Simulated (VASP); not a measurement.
# Cl (Cmce) in VASP: settings compared, part 2 of 2

VASP 6.6.1.

## (5) Relaxation of cell and atoms, revPBE

INCAR

```
PREC = Accurate
ENCUT = 600
EDIFF = 1E-6
ISMEAR = -1
SIGMA = 0.05
LREAL = F
LASPH = T
NELM = 60
ALGO = Normal
ISIF = 3
LWAVE = F
LCHARG = F
GGA = RE
IBRION = 2
NSW = 60
EDIFFG = -0.01
```

KPOINTS

```
Automatic mesh
0
Gamma
  7 7 4
```

POSCAR

```
Cl
1.0
    3.1450000000     -2.2500000000      0.0000000000
    3.1450000000      2.2500000000      0.0000000000
    0.0000000000      0.0000000000      8.2100000000
Cl
4
Direct
    0.3700000000      0.6300000000      0.4000000000
    0.1300000000      0.8700000000      0.9000000000
    0.6300000000      0.3700000000      0.6000000000
    0.8700000000      0.1300000000      0.1000000000
```

Potentials or basis: VASP PAW PBE potentials, release 64 (Cl).

Command:

```sh
> cat potpaw_PBE.64/Cl/POTCAR > POTCAR
> mpirun -np 1 vasp_std > vasp.out
```

OUTCAR:

```text
PREC = Accurate
   ENCUT = 600
   EDIFF = 1E-6
   ISMEAR = -1
   LREAL = F
   LASPH = T
   NELM = 60
   ISIF = 3
   GGA = RE
   IBRION = 2
   NSW = 60
   EDIFFG = -0.01

 ion  position               nearest neighbor table
   1  0.370  0.630  0.400-   3 2.02
   2  0.130  0.870  0.900-   4 2.02
   3  0.630  0.370  0.600-   1 2.02
   4  0.870  0.130  0.100-   2 2.02

  LATTYP: Found a base centered orthorhombic cell.
 ALAT       =     4.5000000000
 B/A-ratio  =     1.3977777778
 C/A-ratio  =     1.8244444444

  Lattice vectors:

 A1 = (  -3.1450000000,  -2.2500000000,   0.0000000000)
 A2 = (   3.1450000000,  -2.2500000000,   0.0000000000)
 A3 = (   0.0000000000,   0.0000000000,   8.2100000000)

Analysis of symmetry for initial positions (statically):
[... 801 lines left out ...]

  energy  without entropy=       -6.6941667692  energy(sigma->0) =       -6.69416677

[... ionic steps 4 to 9 ...]

--------------------------------------- Ionic step       10  -------------------------------------------

 number of electron      28.0000013 magnetization

------------------------ aborting loop because EDIFF is reached ----------------------------------------
[... 71 lines left out ...]
--------------------------------------- Ionic step       12  -------------------------------------------

 number of electron      27.9999999 magnetization

 Free energy of the ion-electron system (eV)
  ---------------------------------------------------
  ext. energy  EPLUGINS =         0.00000000
  ---------------------------------------------------
  free energy    TOTEN  =        -6.85121312 eV

  energy without entropy =       -6.85121312  energy(sigma->0) =       -6.85121312

 E-fermi :  -2.6216     XC(G=0):  -5.0032

 val. band max:       -3.8484467863   @ k =   0.4286   0.4286   0.0000
 cond. band min:      -1.0066904795   @ k =   0.0000   0.0000   0.0000
 fundamental gap:      2.8417563068
 Fermi energy:        -2.6215634427

 k-point     1 :       0.0000    0.0000    0.0000
  band No.  band energies     occupation
      1     -20.1262      2.00000
      2     -20.0988      2.00000
      3     -15.9812      2.00000
      4     -15.8981      2.00000
      5      -8.6525      2.00000
      6      -8.4666      2.00000
[... 526 lines left out ...]
  FREE ENERGIE OF THE ION-ELECTRON SYSTEM (eV)
  ---------------------------------------------------
  free  energy   TOTEN  =        -6.8512131238 eV

  energy  without entropy=       -6.8512131237  energy(sigma->0) =       -6.85121312

 reached required accuracy - stopping structural energy minimisation
```

OSZICAR:

```text
N       E                     dE             d eps       ncg     rms          rms(c)
DAV:   1     0.212104180614E+03    0.21210E+03   -0.13359E+04  1728   0.148E+03
DAV:   2     0.814977414450E+01   -0.20395E+03   -0.20003E+03  2542   0.245E+02
DAV:   3    -0.676139721708E+01   -0.14911E+02   -0.14878E+02  2068   0.806E+01
DAV:   4    -0.695030129824E+01   -0.18890E+00   -0.18879E+00  2162   0.106E+01
[... 124 lines left out ...]
DAV:   6    -0.685122161016E+01    0.17177E-04   -0.11237E-04  2214   0.722E-02    0.348E-02
DAV:   7    -0.685121613092E+01    0.54792E-05   -0.13001E-05  1898   0.247E-02    0.107E-02
DAV:   8    -0.685121411489E+01    0.20160E-05   -0.34471E-06  1620   0.121E-02    0.498E-03
DAV:   9    -0.685121289888E+01    0.12160E-05   -0.21265E-06  1154   0.118E-02    0.279E-03
DAV:  10    -0.685121312377E+01   -0.22490E-06   -0.29273E-07   920   0.445E-03
  12 F= -.68512131E+01 E0= -.68512131E+01  d E =-.828709E-02
```

It took 9.2 min on 1 thread of Intel Xeon Platinum 8488C (Sapphire Rapids), shared host; peak memory 0.3 GiB.

What came out:

| Property | Result |
| --- | --- |
| Free energy | -6.8512 eV |
| Relaxed volume | 55.53 Å³/atom |
| Relaxed cell | a = 5.141 Å, b = 5.141 Å, c = 9.294 Å, α = 90.00°, β = 90.00°, γ = 64.71° |
| Space group after relaxing (to 0.1 Å) | Cmce (No. 64) |
| Energy gained by relaxing | 87.8 meV/atom |
| Ionic steps | 12 |
| Pressure after relaxing | 0.0 GPa |
| Largest force after relaxing | 0.005 eV/Å |
| Band gap on the k mesh | 2.84 eV (least direct gap 2.88 eV) |

Forces in eV/Å, atoms in the order of the input:
```
Cl   0.000 -0.001 -0.005
Cl   0.000  0.001 -0.005
Cl   0.000  0.001  0.005
Cl   0.000 -0.001  0.005
```

Step by step:
```
step  energy change (eV)  largest force (eV/Å)  pressure (GPa)  volume (Å³)
   1              0.0000                0.1957            1.67       116.19
   2             -0.0628                0.2396            1.22       121.34
   3             -0.1942                0.3626            0.32       137.62
   4             -0.3059                0.5085           -0.42       174.09
   5             -0.2519                1.3041            1.71       179.60
   6             -0.3251                0.0433            0.27       176.06
   7             -0.3290                0.0679            0.28       179.18
   8             -0.3376                0.1500            0.29       188.74
   9             -0.3430                0.3497            0.40       208.79
  10             -0.3446                0.3124            0.36       210.10
  11             -0.3483                0.2076            0.23       214.06
  12             -0.3513                0.0047            0.00       222.12
```

Final structure:
```xyz
4
Lattice="4.3432 -2.7513 0.0000 4.3432 2.7513 0.0000 0.0000 0.0000 9.2941" Properties=species:S:1:pos:R:3 pbc="T T T"
Cl    4.3432    0.5543    3.8137
Cl    4.3432    2.1970    8.4608
Cl    4.3432   -0.5543    5.4804
Cl    4.3432   -2.1970    0.8333
```

Caveat: the volume moved by over 15 % at a fixed basis, so the end points are rough; this functional lacks dispersion, which holds the molecules together, so the pressure and a relaxed volume are unreliable; the PAW data sets were made with another functional, which shifts forces and pressure a little; this functional lacks dispersion, which binds layers or chains, so the pressure and a relaxed spacing across them are unreliable. revPBE gives volumes clearly too large for solids.

## (6) The runs side by side

| task | level | cell | cutoff (eV) | gap on the mesh (eV) | pressure (GPa) | largest force (eV/Å) |
| --- | --- | --- | --- | --- | --- | --- |
| single point | BLYP | a = 3.867, b = 3.867, c = 8.210 Å, angles 90.0, 90.0, 71.2°, 4 atoms, atomic positions A | 520 | 2.50 | 1.9 | 0.37 |
| single point | BLYP | a = 6.030, b = 6.030, c = 8.605 Å, angles 90.0, 90.0, 44.9°, 4 atoms, atomic positions B | 520 | 2.26 | -0.2 | 0.16 |
| single point | revPBE | a = 5.071, b = 5.071, c = 9.652 Å, angles 90.0, 90.0, 68.0°, 4 atoms, atomic positions C | 520 | 2.76 | -0.2 | 0.20 |
| relaxation of cell and atoms | revPBE | relaxed from a = 3.867, b = 3.867, c = 8.210 Å, angles 90.0, 90.0, 71.2°, 4 atoms, atomic positions A | 600 | 2.84 | 0.0 | - |

Alike in all rows: potentials or basis VASP PAW PBE potentials, release 64 (Cl); no spin polarisation; k mesh 7 × 7 × 4; smearing fermi-dirac 0.05 eV.

Caveats: this functional lacks dispersion, which holds the molecules together, so the pressure and a relaxed volume are unreliable; the PAW data sets were made with another functional, which shifts forces and pressure a little; this functional lacks dispersion, which binds layers or chains, so the pressure and a relaxed spacing across them are unreliable (at least some runs); the volume moved by over 15 % at a fixed basis, so the end points are rough (at least some runs).

Absolute energies hang on the potentials; compare differences alone.
